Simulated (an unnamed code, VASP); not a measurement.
# Hf in VASP and in the unnamed code

File INCAR:

```
ALGO = Normal ; EDIFF = 1E-7
ENCUT = 520 ; GGA = CA
ISIF = 2 ; ISMEAR = -1
LASPH = True ; LCHARG = False
LREAL = False ; LWAVE = False
NBANDS = 17 ; NELM = 100
PREC = Accurate ; SIGMA = 0.1
```

File KPOINTS:

```
k-points
0
Gamma
  4 4 3
```

The input POSCAR:

```
Hf
1.0
    3.1183974891      0.0000000000      0.0000000000
   -1.5591987445      2.7006114446      0.0000000000
    0.0000000000      0.0000000000      4.9475473504
Hf
2
Direct
    0.3333333333      0.6666666667      0.2500000000
    0.6666666667      0.3333333333      0.7500000000
```

Input for the unnamed code:

```yaml
crystal:
  lattice:
    - [3.1183974891, 0.0, 0.0]
    - [-1.5591987445, 2.7006114446, 0.0]
    - [0.0, 0.0, 4.9475473504]
  atoms:
    - { symbol: Hf, position: [0.3333333333, 0.6666666667, 0.25] }
    - { symbol: Hf, position: [0.6666666667, 0.3333333333, 0.75] }
hamiltonian:
  xc: lda
  pseudopotentials:
    kind: paw
    paw:
      Hf: "pseudopotentials/Hf.paw"
basis:
  ecutwfc: 420
  fft_grid_basis: typed
kpoints:
  mp_grid: { grid: [4, 4, 3], shift: [0, 0, 0] }
magnetization:
  spin_polarized: false
scf:
  occupations: { method: fermi_dirac, width: 0.1 }
  lower_state_search: "off"
output:
  stress: true
  write_density: true
  write_potential: true
  elf: true
  volumetric_format: npy
```

Alike in both runs: task single point; functional LDA; k mesh 4 × 4 × 3; occupations fermi-dirac, width 0.1 eV; no spin polarisation.

|  | VASP | unnamed code |
| --- | --- | --- |
| version | VASP 6.6.1 | unnamed code |
| potentials or method | VASP PAW LDA potentials, release 64 (Hf_pv), cutoff 520 eV | plane waves (420 eV) with PAW, scalar-relativistic |
| valence electrons in the cell | 20 | 52 |

|  | VASP | unnamed code | unnamed code less VASP |
| --- | --- | --- | --- |
| pressure (GPa) | 1.2 | 1.1 | -0.13 |
| traceless stress, the component that is largest in VASP (GPa) | -5.68 | -5.60 | +0.079 |

LDA's correlation is that of Perdew and Zunger in VASP and of Perdew and Wang (1992) in the unnamed code. VASP's potentials hold 20 valence electrons a cell and the unnamed code's 52, so a difference there can come from the potentials and not from the codes.

The k mesh is coarse, so the values compare programs but aren't converged. Spin-orbit coupling is off throughout.

Time and hardware:

- unnamed code: 0.55 s of wall time on 2 threads of an Arm Neoverse V2, started by `dft run input.yaml --threads 2 --pin off --max-ram 5120MiB --backend cpu --events-out ev --progress --plain --runs-dir out`.

Each run was timed once on a host shared with other jobs, which can slow it. A run may also have computed things that aren't shown. The unnamed code was a development build.
